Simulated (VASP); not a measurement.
# Ta (Fd-3m) in VASP: notebook, part 2 of 3

VASP 6.6.1. Earlier steps stand in the parts before.

### Step 3. Electric field gradients, LDA

INCAR reads:

```
PREC     = Accurate       # precision mode
ENCUT    = 520            # plane-wave cutoff, eV
EDIFF    = 1E-8           # SCF threshold, eV
ISMEAR   = -1             # smearing method
SIGMA    = 0.03           # smearing width, eV
LREAL    = False          # projectors in reciprocal space
LASPH    = True           # aspherical terms in the spheres
NELM     = 80             # most SCF steps
ALGO     = Normal         # electronic algorithm
ISIF     = 2              # what is computed and relaxed
LWAVE    = False          # write WAVECAR
LCHARG   = False          # write CHGCAR
GGA      = CA             # functional
LEFG     = True         
NBANDS   = 18             # bands
```

KPOINTS reads:

```
Automatic mesh
0
Gamma
  9 9 9
```

POSCAR reads:

```
Ta
1.0
    0.0000000000      3.0532997162      3.0532997162
    3.0532997162      0.0000000000      3.0532997162
    3.0532997162      3.0532997162      0.0000000000
Ta
2
Direct
    0.0000000000      0.0000000000      0.0000000000
    0.2500000000      0.2500000000      0.2500000000
```

Potentials or basis: VASP PAW LDA potentials, release 64 (Ta_pv).

Launch:

```bash
> cat potpaw_LDA.64/Ta_pv/POTCAR > POTCAR
> mpirun -np 1 vasp_std > vasp.out
```

OUTCAR:

```text
PREC = Accurate
   ENCUT = 520
   EDIFF = 1E-8
   ISMEAR = -1
   LREAL = False
   LASPH = True
   NELM = 80
   ISIF = 2
   GGA = CA

 ion  position               nearest neighbor table
   1  0.000  0.000  0.000-   2 2.64   2 2.64   2 2.64   2 2.64
   2  0.250  0.250  0.250-   1 2.64   1 2.64   1 2.64   1 2.64

  LATTYP: Found a face centered cubic cell.
 ALAT       =     6.1065994324

  Lattice vectors:

 A1 = (   0.0000000000,   3.0532997162,   3.0532997162)
 A2 = (   3.0532997162,   0.0000000000,   3.0532997162)
 A3 = (   3.0532997162,   3.0532997162,   0.0000000000)

Analysis of symmetry for initial positions (statically):
=====================================================================
 Subroutine PRICEL returns:
 Original cell was already a primitive cell.

 Routine SETGRP: Setting up the symmetry group for a
 face centered cubic supercell.

 Subroutine GETGRP returns: Found 48 space group operations
 (whereof 24 operations were pure point group operations)
 out of a pool of 48 trial point group operations.

The static configuration has the point symmetry T_d .
 The point group associated with its full space group is O_h .

Analysis of symmetry for dynamics (positions and initial velocities):
=====================================================================
 Subroutine PRICEL returns:
 Original cell was already a primitive cell.

 Routine SETGRP: Setting up the symmetry group for a
 face centered cubic supercell.

 Subroutine GETGRP returns: Found 48 space group operations
 (whereof 24 operations were pure point group operations)
 out of a pool of 48 trial point group operations.

The dynamic configuration has the point symmetry T_d .
 The point group associated with its full space group is O_h .

 Subroutine INISYM returns: Found 48 space group operations
 (whereof 24 operations are pure point group operations),
 and found     1 'primitive' translations

----------------------------------------------------------------------------------------

                                     Primitive cell

  volume of cell :      56.9296

  direct lattice vectors                    reciprocal lattice vectors
     0.000000000  3.053299716  3.053299716    -0.163757261  0.163757261  0.163757261
     3.053299716  0.000000000  3.053299716     0.163757261 -0.163757261  0.163757261
     3.053299716  3.053299716  0.000000000     0.163757261  0.163757261 -0.163757261

  length of vectors
     4.318017869  4.318017869  4.318017869     0.283635897  0.283635897  0.283635897

  position of ions in fractional coordinates (direct lattice)
     0.000000000  0.000000000  0.000000000
     0.250000000  0.250000000  0.250000000

  ion indices of the primitive-cell ions
   primitive index   ion index
                 1           1
                 2           2

----------------------------------------------------------------------------------------

 KPOINTS: Automatic mesh

[... 67 lines left out ...]
   EDIFF  = 0.1E-07   stopping-criterion for ELM
   LREAL  =      F    real-space projection
   EDIFFG = 0.1E-06   stopping-criterion for IOM
   NSW    =      0    number of steps for IOM
   IBRION =     -1    ionic relax: 0-MD 1-quasi-New 2-CG
   NFREE  =      0    steps in history (QN), initial steepest desc. (CG)
   ISIF   =      2    stress and relaxation
   ISYM   =      2    0-nonsym 1-usesym 2-fastsym
   POTIM  = 0.5000    time-step for ionic-motion
   TEBEG  =    0.0;   TEEND  =   0.0 temperature during run
   PSTRESS=    0.0 pullay stress
   NELECT =      22.0000    total number of electrons
   NUPDOWN=      -1.0000    fix difference up-down
   EMIN   =  10.00;   EMAX   =-10.00  energy-range for DOS
   EFERMI =   0.00;   METHOD = LEGACY
   ISMEAR =    -1;   SIGMA  =   0.03  broadening in eV -4-tet -1-fermi 0-gaus
   EFERMI_NEDOS =   21; number of points for ismear=-14 and -15
   IALGO  =     38    algorithm
   IMIX   =      4    mixing-type and parameters
     AMIX     =   0.40;   BMIX     =  1.00
     AMIX_MAG =   1.60;   BMIX_MAG =  1.00
  volume/ion in A,a.u.               =      28.46       192.09
  Fermi-wavevector in a.u.,A,eV,Ry     =   1.192439  2.253384 19.346281  1.421912
  Thomas-Fermi vector in A             =   2.328477
   LORBIT       =      0    0 simple, 1 ext, 2 COOP (PROOUT), +10 PAW based schemes
   GGA     = CA    functional components
   LHFCALC =     F    Hartree Fock is set to
   AEXX    =    0.0000 exact exchange contribution
   IVDW    =     0    specifies the selected vdW correction
   LEPSILON=     F    determine dielectric tensor
   LRPA    =     F    only Hartree local field effects (RPA)
 non-spin polarized calculation
  energy-cutoff  :      520.00
  volume of cell :       56.93
 maximum number of plane-waves:      1550
   NGX = 17   NGY = 17   NGZ = 17

 number of electron      22.0000002 magnetization

 Free energy of the ion-electron system (eV)
  ---------------------------------------------------
  ext. energy  EPLUGINS =         0.00000000
  ---------------------------------------------------
  free energy    TOTEN  =       -19.59491520 eV

  energy without entropy =      -19.58314800  energy(sigma->0) =      -19.58903160

 E-fermi :   1.8284     XC(G=0): -10.2004

 val. band max:        1.7697176192   @ k =  -0.4444   0.1111   0.0000
 cond. band min:       1.8284715784   @ k =  -0.4444   0.3333   0.1111
 fundamental gap:      0.0587539592
 Fermi energy:         1.8283798673

 k-point     1 :       0.0000    0.0000    0.0000
  band No.  band energies     occupation
      1     -32.1429      2.00000
      2     -32.1429      2.00000
      3     -32.1429      2.00000
      4     -31.3407      2.00000
      5     -31.3407      2.00000
      6     -31.3407      2.00000
[... 481 lines left out ...]
      5     -31.1572      2.00000
      6     -31.1572      2.00000
[... 10 lines left out ...]
     17       7.3862      0.00000
     18       7.3873      0.00000

 [... further k-points ...]
[... 5 lines left out ...]
  --------------------------------------------------------------------------------------
  -------------------------------------------------------------------------------------
  Total       -2.0400675     -2.0400675     -2.0400675      0.0000000     -0.0000000      0.0000000
  in kB      -57.4138693    -57.4138693    -57.4138693      0.0000000     -0.0000000      0.0000000
  external PRESSURE =     -57.4138693 kB  Pullay stress =       0.0000000 kB

 VOLUME and BASIS-vectors are now :
 -----------------------------------------------------------------------------
  energy-cutoff  :      520.00
  volume of cell :       56.93
      direct lattice vectors                 reciprocal lattice vectors
     0.000000000  3.053299716  3.053299716    -0.163757261  0.163757261  0.163757261
     3.053299716  0.000000000  3.053299716     0.163757261 -0.163757261  0.163757261
     3.053299716  3.053299716  0.000000000     0.163757261  0.163757261 -0.163757261

 POSITION                                       TOTAL-FORCE (eV/Angst)
 -----------------------------------------------------------------------------------
      0.00000      0.00000      0.00000        -0.000000     -0.000000     -0.000000
      1.52665      1.52665      1.52665         0.000000      0.000000      0.000000
 -----------------------------------------------------------------------------------
    total drift:                               -0.000000      0.000000      0.000000

  FREE ENERGIE OF THE ION-ELECTRON SYSTEM (eV)
  ---------------------------------------------------
  free  energy   TOTEN  =       -19.5949152041 eV

  energy  without entropy=      -19.5831480025  energy(sigma->0) =      -19.58903160

 Electric field gradients (V/A^2)
---------------------------------------------------------------------
 ion       V_xx      V_yy      V_zz      V_xy      V_xz      V_yz
---------------------------------------------------------------------
   1       0.000     0.000    -0.000    -0.001    -0.001    -0.001
   2       0.000     0.000    -0.000    -0.001    -0.001    -0.001
---------------------------------------------------------------------

 Electric field gradients after diagonalization (V/A^2)
 (convention: |V_zz| > |V_xx| > |V_yy|)
----------------------------------------------------------------------
 ion       V_xx      V_yy      V_zz     asymmetry (V_yy - V_xx)/ V_zz
----------------------------------------------------------------------
   1       0.001     0.001    -0.001       0.000
   2       0.001     0.001    -0.001       0.000
----------------------------------------------------------------------

           NMR quadrupolar parameters

 Cq : quadrupolar parameter    Cq=e*Q*V_zz/h
 eta: asymmetry parameters     (V_yy - V_xx)/ V_zz
 Q  : nuclear electric quadrupole moment in mb (millibarn)
----------------------------------------------------------------------
 ion       Cq(MHz)       eta       Q (mb)
----------------------------------------------------------------------
   1      -0.000       0.000       1.000
   2      -0.000       0.000       1.000
----------------------------------------------------------------------
```

Wall time 32 s (1 thread of Intel Xeon 8259CL, shared host); peak memory 0.16 GiB.

Results:

- Free energy: -19.5949 eV
- Pressure: -5.7 GPa
- Band gap on the k mesh: zero (band 11 reaches 2.19 eV, above the bottom of band 12 at 1.55 eV)

Caveat: without QUAD_EFG the Cq values of the log hold for a quadrupole moment of 1 mb, not for the nuclei; spin-orbit coupling is left out, which moves the levels of the heavy elements.

(Continued in part 3 of 3.)
